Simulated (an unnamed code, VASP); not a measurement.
**Two plane-wave programs on La**

```
La
1.0
     3.79631    0.00000    0.00000
    -1.89816    3.28770    0.00000
     0.00000    0.00000   12.04126
La
4
Direct
  0.00000 0.00000 0.00000
  0.00000 0.00000 0.50000
  0.33333 0.66667 0.25000
  0.66667 0.33333 0.75000
```

Alike in both runs: task single point; functional PBEsol; k mesh 6 × 6 × 2; occupations gaussian, width 0.1 eV; no spin polarisation.

```csv
,VASP,unnamed code
version,VASP 6.6.1,unnamed code
potentials or method,"VASP PAW PBE potentials, release 64 (La)","scalar-relativistic, plane waves, PAW"
plane-wave cutoff (eV),520,420
valence electrons in the cell,44,44
```

|  | VASP | unnamed code | unnamed code less VASP |
| --- | --- | --- | --- |
| gap on the k mesh at the Fermi level (eV) | none | none | - |
| pressure (GPa) | -2.2 | -2.2 | -0.03 |
| traceless stress, the component that is largest in VASP (GPa) | 0.41 | 0.41 | -0.007 |

VASP's potentials were made for PBE, not for PBEsol, and the unnamed code warns of the same on its side. A gap of «none» marks a metal or a gap that the smearing closes. With one functional, cell and mesh, what is left measures potentials, basis and numerics.

Neither program's run includes spin-orbit coupling.

Cost of the runs:

|  | VASP | unnamed code |
| --- | --- | --- |
| wall time | not given | 1.8 s |
| run on | 1 core | 4 threads |
| processor | Intel Xeon 6975P-C (Granite Rapids) | Intel Xeon 6975P-C (Granite Rapids) |
| launch command | `mpirun -np 1 vasp_std > vasp.out` | `dft run input.yaml --threads 4 --pin off --max-ram 10240MiB --backend cpu --events-out ev --progress --plain --runs-dir out` |

Each run was timed once on a shared host, so it is rough. A run may also have computed things that aren't shown. The unnamed code was a development build.
